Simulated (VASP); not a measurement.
# MgO (I4/mmm) in VASP: further runs

Runs on MgO. Level: PBEsol. Tasks: relaxation of the atoms, single point.

Everything below comes from runs of VASP 6.6.1. Logs are shortened: lines on timing, memory, paths and dates and some standing lists are left out, and cuts for length are marked.

## (1) The cell of the first run

Symmetry: I4/mmm, No. 139, tetragonal system. Conventional cell: a = 3.010 Å, b = 3.010 Å, c = 4.190 Å, α = 90.00°, β = 90.00°, γ = 90.00°. Mg (site symmetry 4/mmm) has 6 O at 2.09 to 2.13 Å within 2.8 Å. O (site symmetry 4/mmm) has 6 Mg at 2.09 to 2.13 Å within 2.8 Å.

## (2) Relaxation of the atoms, PBEsol (strained cell)

INCAR reads:

```
PREC = Accurate
ENCUT = 520
EDIFF = 1E-7
ISMEAR = 0
SIGMA = 0.02
LREAL = F
LASPH = T
NELM = 120
ALGO = Normal
ISIF = 2
LWAVE = F
LCHARG = F
GGA = PS
IBRION = 2
NSW = 60
EDIFFG = -0.002
GGA_COMPAT = F
NELMIN = 4
```

KPOINTS reads:

```
Automatic mesh
0
Gamma
  8 8 8
```

POSCAR reads:

```
MgO
1.0
    0.0000000000      2.1284518581      2.0948612435
    2.1284518581      0.0000000000      2.0948612435
    2.1284518581      2.1284518581      0.0000000000
Mg O
1 1
Direct
    0.0000000000      0.0000000000      0.0000000000
    0.5000000000      0.5000000000      0.5000000000
```

Potentials or basis: VASP PAW PBE potentials, release 64 (Mg, O).

The run is started by

```console
$ cat potpaw_PBE.64/Mg/POTCAR potpaw_PBE.64/O/POTCAR > POTCAR
$ mpirun -np 1 vasp_std > vasp.out
```

OUTCAR:

```text
PREC = Accurate
   ENCUT = 520
   EDIFF = 1E-7
   ISMEAR = 0
   LREAL = F
   LASPH = T
   NELM = 120
   ISIF = 2
   GGA = PS
   IBRION = 2
   NSW = 60
   EDIFFG = -0.002
   NELMIN = 4

 ion  position               nearest neighbor table
   1  0.000  0.000  0.000-   2 2.09   2 2.09   2 2.13   2 2.13   2 2.13   2 2.13
   2  0.500  0.500  0.500-   1 2.09   1 2.09   1 2.13   1 2.13   1 2.13   1 2.13

  LATTYP: Found a body centered tetragonal cell.
 ALAT       =     3.0100854846
 C/A-ratio  =     1.3918948510

  Lattice vectors:

 A1 = (   0.0000000000,  -2.1284518581,  -2.0948612435)
 A2 = (   0.0000000000,   2.1284518581,  -2.0948612435)
 A3 = (   2.1284518581,   0.0000000000,   2.0948612435)

Analysis of symmetry for initial positions (statically):
=====================================================================
 Subroutine PRICEL returns:
 Original cell was already a primitive cell.

 Routine SETGRP: Setting up the symmetry group for a
 body centered tetragonal supercell.

 Subroutine GETGRP returns: Found 16 space group operations
 (whereof 16 operations were pure point group operations)
 out of a pool of 16 trial point group operations.

The static configuration has the point symmetry D_4h.

Analysis of symmetry for dynamics (positions and initial velocities):
=====================================================================
 Subroutine PRICEL returns:
 Original cell was already a primitive cell.

 Routine SETGRP: Setting up the symmetry group for a
 body centered tetragonal supercell.

 Subroutine GETGRP returns: Found 16 space group operations
 (whereof 16 operations were pure point group operations)
 out of a pool of 16 trial point group operations.

The dynamic configuration has the point symmetry D_4h.

 Subroutine INISYM returns: Found 16 space group operations
 (whereof 16 operations are pure point group operations),
 and found     1 'primitive' translations

----------------------------------------------------------------------------------------

                                     Primitive cell

  volume of cell :      18.9807

  direct lattice vectors                    reciprocal lattice vectors
     0.000000000  2.128451858  2.094861244    -0.234912525  0.234912525  0.238679293
     2.128451858  0.000000000  2.094861244     0.234912525 -0.234912525  0.238679293
     2.128451858  2.128451858  0.000000000     0.234912525  0.234912525 -0.238679293

  length of vectors
     2.986427789  2.986427789  3.010085485     0.409066735  0.409066735  0.409066735

  position of ions in fractional coordinates (direct lattice)
     0.000000000  0.000000000  0.000000000
     0.500000000  0.500000000  0.500000000

  ion indices of the primitive-cell ions
   primitive index   ion index
                 1           1
                 2           2

----------------------------------------------------------------------------------------

 KPOINTS: Automatic mesh

Automatic generation of k-mesh.
 Grid dimensions read from file:
 generate k-points for:    8    8    8

 Generating k-lattice:

  Cartesian coordinates                     Fractional coordinates (reciprocal lattice)
    -0.029364066  0.029364066  0.029834912     0.125000000  0.000000000  0.000000000
     0.029364066 -0.029364066  0.029834912     0.000000000  0.125000000  0.000000000
     0.029364066  0.029364066 -0.029834912     0.000000000  0.000000000  0.125000000

  Length of vectors
     0.051133342  0.051133342  0.051133342

  Shift w.r.t. Gamma in fractional coordinates (k-lattice)
     0.000000000  0.000000000  0.000000000

 Subroutine IBZKPT returns following result:
 ===========================================

 Found     59 irreducible k-points:

 Following reciprocal coordinates:
            Coordinates               Weight
  0.000000  0.000000  0.000000      1.000000
  0.125000  0.000000  0.000000      8.000000
  0.250000  0.000000  0.000000      8.000000
  0.375000  0.000000  0.000000      8.000000
  0.500000  0.000000  0.000000      4.000000
  0.125000  0.125000  0.000000      2.000000
[... 16 lines left out ...]
  0.250000  0.000000  0.125000     16.000000
  0.375000  0.000000  0.125000     16.000000
 [... further k-points ...]
   k-points           NKPTS =     59   k-points in BZ     NKDIM =     59   number of bands    NBANDS=      8
   number of dos      NEDOS =    301   number of ions     NIONS =      2
   total plane-waves  NPLWV =  13824
   dimension x,y,z NGX =    24 NGY =   24 NGZ =   24
   dimension x,y,z NGXF=    48 NGYF=   48 NGZF=   48
   ions per type =               1   1
   NGX,Y,Z   is equivalent  to a cutoff of  13.36, 13.36, 13.26 a.u.
   NGXF,Y,Z  is equivalent  to a cutoff of  26.72, 26.72, 26.51 a.u.
 SYSTEM =  unknown system
   PREC   = accura    normal or accurate (medium, high low for compatibility)
   ISTART =      0    job   : 0-new  1-cont  2-samecut
   ICHARG =      2    charge: 1-file 2-atom 10-const
   ISPIN  =      1    spin polarized calculation?
   LNONCOLLINEAR =      F non collinear calculations
   LSORBIT =      F    spin-orbit coupling
   LASPH  =      T    aspherical Exc in radial PAW
   ENCUT  =  520.0 eV  38.22 Ry    6.18 a.u.   5.55  5.55  5.60*2*pi/ulx,y,z
   NELM   =    120;   NELMIN=  4; NELMDL= -5     # of ELM steps
   EDIFF  = 0.1E-06   stopping-criterion for ELM
   LREAL  =      F    real-space projection
   EDIFFG = -.2E-02   stopping-criterion for IOM
   NSW    =     60    number of steps for IOM
   IBRION =      2    ionic relax: 0-MD 1-quasi-New 2-CG
   NFREE  =      1    steps in history (QN), initial steepest desc. (CG)
   ISIF   =      2    stress and relaxation
   ISYM   =      2    0-nonsym 1-usesym 2-fastsym
   POTIM  = 0.5000    time-step for ionic-motion
   TEBEG  =    0.0;   TEEND  =   0.0 temperature during run
   PSTRESS=    0.0 pullay stress
   NELECT =       8.0000    total number of electrons
   NUPDOWN=      -1.0000    fix difference up-down
   EMIN   =  10.00;   EMAX   =-10.00  energy-range for DOS
   EFERMI =   0.00;   METHOD = LEGACY
   ISMEAR =     0;   SIGMA  =   0.02  broadening in eV -4-tet -1-fermi 0-gaus
   EFERMI_NEDOS =   21; number of points for ismear=-14 and -15
   IALGO  =     38    algorithm
   IMIX   =      4    mixing-type and parameters
     AMIX     =   0.40;   BMIX     =  1.00
     AMIX_MAG =   1.60;   BMIX_MAG =  1.00
  volume/ion in A,a.u.               =       9.49        64.04
  Fermi-wavevector in a.u.,A,eV,Ry     =   1.227441  2.319527 20.498683  1.506611
  Thomas-Fermi vector in A             =   2.362404
   LORBIT       =      0    0 simple, 1 ext, 2 COOP (PROOUT), +10 PAW based schemes
   GGA     = PS    functional components
   LHFCALC =     F    Hartree Fock is set to
   AEXX    =    0.0000 exact exchange contribution
   IVDW    =     0    specifies the selected vdW correction
   LEPSILON=     F    determine dielectric tensor
   LRPA    =     F    only Hartree local field effects (RPA)
 conjugate gradient relaxation of ions
 non-spin polarized calculation
 Gauss-broadening in eV      SIGMA  =   0.02
  energy-cutoff  :      520.00
  volume of cell :       18.98
 maximum number of plane-waves:       531
 NGX is ok and might be reduce to    24

 number of electron       8.0000005 magnetization

 Free energy of the ion-electron system (eV)
  ---------------------------------------------------
  ext. energy  EPLUGINS =         0.00000000
  ---------------------------------------------------
  free energy    TOTEN  =       -12.50813408 eV

  energy without entropy =      -12.50813408  energy(sigma->0) =      -12.50813408

 E-fermi :   3.1376     XC(G=0): -11.2335

 val. band max:        2.9608257754   @ k =   0.0000   0.0000   0.0000
 cond. band min:       7.4300659273   @ k =   0.0000   0.0000   0.0000
 fundamental gap:      4.4692401519
 Fermi energy:         3.1376354519

 k-point     1 :       0.0000    0.0000    0.0000
  band No.  band energies     occupation
      1     -14.1758      2.00000
      2       2.9241      2.00000
      3       2.9608      2.00000
      4       2.9608      2.00000
      5       7.4301      0.00000
      6      18.4405      0.00000
      7      18.4405      0.00000
      8      18.6069      0.00000

 k-point     2 :       0.1250    0.0000    0.0000
  band No.  band energies     occupation
      1     -14.0139      2.00000
      2       1.9834      2.00000
      3       2.8396      2.00000
      4       2.8541      2.00000
      5       8.3531      0.00000
      6      16.8080      0.00000
      7      18.7833      0.00000
      8      18.9106      0.00000

 k-point     3 :       0.2500    0.0000    0.0000
  band No.  band energies     occupation
      1     -13.5930      2.00000
      2       0.2826      2.00000
      3       2.6086      2.00000
      4       2.6149      2.00000
      5       9.7933      0.00000
      6      15.2624      0.00000
      7      19.2000      0.00000
      8      19.4440      0.00000

 k-point     4 :       0.3750    0.0000    0.0000
  band No.  band energies     occupation
      1     -13.1185      2.00000
      2      -1.1158      2.00000
      3       2.3783      2.00000
      4       2.4032      2.00000
      5      10.4993      0.00000
      6      15.0544      0.00000
      7      18.9679      0.00000
      8      19.3120      0.00000

 k-point     5 :       0.5000    0.0000    0.0000
  band No.  band energies     occupation
      1     -12.9013      2.00000
      2      -1.6613      2.00000
      3       2.2868      2.00000
      4       2.3189      2.00000
      5      10.5935      0.00000
      6      15.2737      0.00000
      7      18.7897      0.00000
      8      19.1502      0.00000

 k-point     6 :       0.1250    0.1250    0.0000
  band No.  band energies     occupation
      1     -13.9564      2.00000
      2       1.8816      2.00000
      3       2.7184      2.00000
      4       2.7184      2.00000
      5       8.6499      0.00000
      6      16.3208      0.00000
      7      18.9303      0.00000
      8      18.9303      0.00000

 k-point     7 :       0.2500    0.1250    0.0000
  band No.  band energies     occupation
      1     -13.6233      2.00000
      2       0.6559      2.00000
      3       2.4608      2.00000
      4       2.4673      2.00000
      5       9.9393      0.00000
      6      14.9377      0.00000
      7      19.1367      0.00000
      8      19.3935      0.00000
[... 133 lines left out ...]
 k-point    20 :      -0.3750    0.3750    0.0000
  band No.  band energies     occupation
      1     -12.6132      2.00000
      2      -0.5157      2.00000
      3       0.2403      2.00000
      4       1.7740      2.00000
      5      12.7131      0.00000
      6      14.4210      0.00000
      7      15.3244      0.00000
      8      20.6110      0.00000

 k-point    21 :       0.5000    0.5000    0.0000
  band No.  band energies     occupation
      1     -12.6142      2.00000
      2      -1.0931      2.00000
      3       1.5598      2.00000
      4       1.5598      2.00000
      5      11.7446      0.00000
      6      12.6468      0.00000
      7      15.8947      0.00000
      8      21.4300      0.00000

 k-point    22 :       0.1250    0.0000    0.1250
  band No.  band energies     occupation
      1     -13.9652      2.00000
      2       1.9134      2.00000
      3       2.6920      2.00000
      4       2.7412      2.00000
      5       8.6522      0.00000
      6      16.3080      0.00000
      7      18.9850      0.00000
      8      19.0699      0.00000

 k-point    23 :       0.2500    0.0000    0.1250
  band No.  band energies     occupation
      1     -13.6382      2.00000
      2       0.6849      2.00000
      3       2.4504      2.00000
      4       2.4893      2.00000
      5       9.9441      0.00000
      6      14.9953      0.00000
      7      18.9659      0.00000
      8      19.5401      0.00000

 k-point    24 :       0.3750    0.0000    0.1250
  band No.  band energies     occupation
      1     -13.1835      2.00000
      2      -0.6361      2.00000
      3       2.0906      2.00000
      4       2.2677      2.00000
      5      10.9990      0.00000
      6      14.6430      0.00000
      7      17.9675      0.00000
      8      19.6286      0.00000

 [... further k-points ...]

------------------------ aborting loop because EDIFF is reached ----------------------------------------

  FORCE on cell =-STRESS in cart. coord.  units (eV):
  Direction    XX          YY          ZZ          XY          YZ          ZX
  --------------------------------------------------------------------------------------
  -------------------------------------------------------------------------------------
  Total       -0.4341044     -0.4341044     -0.0701035      0.0000000     -0.0000000      0.0000000
  in kB      -36.6430734    -36.6430734     -5.9174838      0.0000000     -0.0000000      0.0000000
  external PRESSURE =     -26.4012102 kB  Pullay stress =       0.0000000 kB

 VOLUME and BASIS-vectors are now :
 -----------------------------------------------------------------------------
  energy-cutoff  :      520.00
  volume of cell :       18.98
      direct lattice vectors                 reciprocal lattice vectors
     0.000000000  2.128451858  2.094861244    -0.234912525  0.234912525  0.238679293
     2.128451858  0.000000000  2.094861244     0.234912525 -0.234912525  0.238679293
     2.128451858  2.128451858  0.000000000     0.234912525  0.234912525 -0.238679293

 POSITION                                       TOTAL-FORCE (eV/Angst)
 -----------------------------------------------------------------------------------
      0.00000      0.00000      0.00000         0.000000     -0.000000     -0.000000
      2.12845      2.12845      2.09486        -0.000000      0.000000      0.000000
 -----------------------------------------------------------------------------------
    total drift:                               -0.000000     -0.000000      0.000000

  FREE ENERGIE OF THE ION-ELECTRON SYSTEM (eV)
  ---------------------------------------------------
  free  energy   TOTEN  =       -12.5081340806 eV

  energy  without entropy=      -12.5081340806  energy(sigma->0) =      -12.50813408

 reached required accuracy - stopping structural energy minimisation
```

It took 9.6 s on 1 thread of Intel Xeon (Emerald Rapids), shared host; peak memory 0.14 GiB.

Results:

* Free energy: -12.5081 eV
* Pressure after relaxing: -2.6 GPa
* Band gap on the k mesh: 4.47 eV

Final structure:
```yaml
crystal:
  lattice:
    - [0.00000, 2.12845, 2.09486]
    - [2.12845, 0.00000, 2.09486]
    - [2.12845, 2.12845, 0.00000]
  atoms:
    - { symbol: Mg, position: [0.00000, 0.00000, 0.00000] }
    - { symbol: O, position: [0.50000, 0.50000, 0.50000] }
```

Caveat: the cell differs from its parent crystal (strained cell); the PAW data sets were made with another functional, which shifts forces and pressure a little.

## (3) Single point, PBEsol (strained cell)

INCAR reads:

```
SYSTEM = MgO
  PREC = Accurate
  ENCUT = 600
  EDIFF = 1E-6
  ISMEAR = 0
  SIGMA = 0.02
  LREAL = .FALSE.
  LASPH = .TRUE.
  NELM = 120
  ALGO = Normal
  ISIF = 2
  LWAVE = .FALSE.
  LCHARG = .FALSE.
  GGA = PS
  NBANDS = 11
  GGA_COMPAT = .FALSE.
```

KPOINTS reads:

```
Automatic mesh
0
G
  8 8 8
  0 0 0
```

POSCAR reads:

```
MgO
1.0
    0.0000000000      2.1284518581      2.0949934257
    2.1284518581      0.0000000000      2.0949934257
    2.1284518581      2.1284518581      0.0000000000
Mg O
1 1
Direct
    0.0000000000      0.0000000000      0.0000000000
    0.5000000000      0.5000000000      0.5000000000
```

Potentials or basis: VASP PAW PBE potentials, release 64 (Mg, O).

The run is started by

```console
$ cat potpaw_PBE.64/Mg/POTCAR potpaw_PBE.64/O/POTCAR > POTCAR
$ mpirun -np 1 vasp_std > vasp.out
```

OUTCAR:

```text
SYSTEM = MgO
   PREC = Accurate
   ENCUT = 600
   EDIFF = 1E-6
   ISMEAR = 0
   LREAL = .FALSE.
   LASPH = .TRUE.
   NELM = 120
   ISIF = 2
   GGA = PS

 ion  position               nearest neighbor table
   1  0.000  0.000  0.000-   2 2.09   2 2.09   2 2.13   2 2.13   2 2.13   2 2.13
   2  0.500  0.500  0.500-   1 2.09   1 2.09   1 2.13   1 2.13   1 2.13   1 2.13

  LATTYP: Found a body centered tetragonal cell.
 ALAT       =     3.0100854846
 C/A-ratio  =     1.3919826772

  Lattice vectors:

 A1 = (   0.0000000000,  -2.1284518581,  -2.0949934257)
[... 523 lines left out ...]

  FORCE on cell =-STRESS in cart. coord.  units (eV):
  Direction    XX          YY          ZZ          XY          YZ          ZX
  --------------------------------------------------------------------------------------
  -------------------------------------------------------------------------------------
  Total       -0.4606059     -0.4606059     -0.0992332      0.0000000     -0.0000000     -0.0000000
  in kB      -38.8776272    -38.8776272     -8.3758181      0.0000000     -0.0000000     -0.0000000
  external PRESSURE =     -28.7103575 kB  Pullay stress =       0.0000000 kB

 VOLUME and BASIS-vectors are now :
 -----------------------------------------------------------------------------
  energy-cutoff  :      600.00
  volume of cell :       18.98
      direct lattice vectors                 reciprocal lattice vectors
     0.000000000  2.128451858  2.094993426    -0.234912525  0.234912525  0.238664233
     2.128451858  0.000000000  2.094993426     0.234912525 -0.234912525  0.238664233
     2.128451858  2.128451858  0.000000000     0.234912525  0.234912525 -0.238664233

 POSITION                                       TOTAL-FORCE (eV/Angst)
 -----------------------------------------------------------------------------------
      0.00000      0.00000      0.00000         0.000000     -0.000000      0.000000
      2.12845      2.12845      2.09499        -0.000000      0.000000     -0.000000
 -----------------------------------------------------------------------------------
    total drift:                               -0.000000     -0.000000      0.000000

  FREE ENERGIE OF THE ION-ELECTRON SYSTEM (eV)
  ---------------------------------------------------
  free  energy   TOTEN  =       -12.5109814309 eV

  energy  without entropy=      -12.5109814309  energy(sigma->0) =      -12.51098143
```

OSZICAR:

```text
N       E                     dE             d eps       ncg     rms          rms(c)
DAV:   1     0.207113826897E+02    0.20711E+02   -0.50016E+03  1394   0.736E+02
DAV:   2    -0.129692731392E+02   -0.33681E+02   -0.32306E+02  1541   0.147E+02
DAV:   3    -0.138909964738E+02   -0.92172E+00   -0.92088E+00  1573   0.221E+01
DAV:   4    -0.138933940538E+02   -0.23976E-02   -0.23975E-02  1433   0.128E+00
DAV:   5    -0.138934015002E+02   -0.74465E-05   -0.74464E-05  1520   0.710E-02    0.665E+00
DAV:   6    -0.125491273084E+02    0.13443E+01   -0.77334E+00  1349   0.151E+01    0.222E+00
DAV:   7    -0.125249317342E+02    0.24196E-01   -0.52471E-02  1424   0.212E+00    0.131E+00
DAV:   8    -0.125114011734E+02    0.13531E-01   -0.25272E-02  1349   0.180E+00    0.230E-01
DAV:   9    -0.125110930916E+02    0.30808E-03   -0.38114E-04  1493   0.138E-01    0.144E-01
DAV:  10    -0.125109822227E+02    0.11087E-03   -0.47154E-04  1454   0.166E-01    0.530E-03
DAV:  11    -0.125109814309E+02    0.79173E-06   -0.44002E-06  1424   0.150E-02
   1 F= -.12510981E+02 E0= -.12510981E+02  d E =-.820464E-35
```

stdout:

```text
POSCAR found type information on POSCAR MgO
 POSCAR found :  2 types and       2 ions
 scaLAPACK will be used
 -----------------------------------------------------------------------------
|                                                                             |
|                                                                             |
|     You enforced a specific xc type in the INCAR file but a different       |
|     I HOPE YOU KNOW WHAT YOU ARE DOING!                                     |
|                                                                             |
 -----------------------------------------------------------------------------

 LDA part: xc-table for (Slater+PW92), standard interpolation
 POSCAR, INCAR and KPOINTS ok, starting setup
 FFT: planning ... GRIDC
 FFT: planning ... GRID_SOFT
 FFT: planning ... GRID
 WAVECAR not read
 entering main loop
```

Wall time 25 s (1 thread of Intel Xeon 8481C, shared host); peak memory 0.15 GiB.

Results:

| Item | Value |
| --- | --- |
| Free energy | -12.5110 eV |
| Pressure | -2.9 GPa |
| Band gap on the k mesh | 4.47 eV |

Stress tensor (GPa, compression positive):
```
-3.89  0.00  0.00
 0.00 -3.89  0.00
 0.00  0.00 -0.84
```

Caveat: the cell differs from its parent crystal (strained cell); the PAW data sets were made with another functional, which shifts forces and pressure a little.
